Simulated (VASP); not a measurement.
A run of VASP 6.6.1 is set up as follows.

File INCAR:

```
SYSTEM = Hf
  PREC = Accurate
  ENCUT = 520
  EDIFF = 1E-8
  ISMEAR = -1
  SIGMA = 0.03
  LREAL = .False.
  LASPH = .True.
  NELM = 100
  ALGO = Normal
  ISIF = 2
  LWAVE = .False.
  LCHARG = .False.
  GGA = PE
  LEFG = .True.
  NBANDS = 17
```

KPOINTS

```
regular mesh
0
Gamma
  10 10 10
  0 0 0
```

The input POSCAR:

```
Hf
1.0
    0.0245252772      3.2700369591      3.2700369591
    3.2700369591      0.0245252772      3.2700369591
    3.2945622363      3.2945622363      0.0000000000
Hf
2
Direct
    0.0000000000      0.0000000000      0.0000000000
    0.2500000000      0.2500000000      0.2500000000
```

Potentials or basis: VASP PAW PBE potentials, release 64 (Hf_pv).

Launch:

```console
$ cat potpaw_PBE.64/Hf_pv/POTCAR > POTCAR
$ mpirun -np 1 vasp_std > vasp.out
```

Task: Predict the band gap on the k mesh.

Result: Zero (band 10 reaches 1.90 eV, above the bottom of band 11 at 1.20 eV).

Task: Predict the pressure.

Result: -0.2 GPa.

Stress tensor (GPa, compression positive):
```
-0.22 -0.21  0.00
-0.21 -0.22  0.00
 0.00  0.00 -0.21
```

Caveat: the cell differs from its parent crystal (xy shear strain of +1.5 %); without QUAD_EFG the Cq values of the log hold for a quadrupole moment of 1 mb, not for the nuclei; spin-orbit coupling is left out, which moves the levels of the heavy elements.

The VASP run behind this (2 atoms in its input) took 3.2 min of wall time on one MPI rank of Intel Xeon Platinum 8259CL (Skylake/Cascade Lake). The host was shared, so the time is rough.
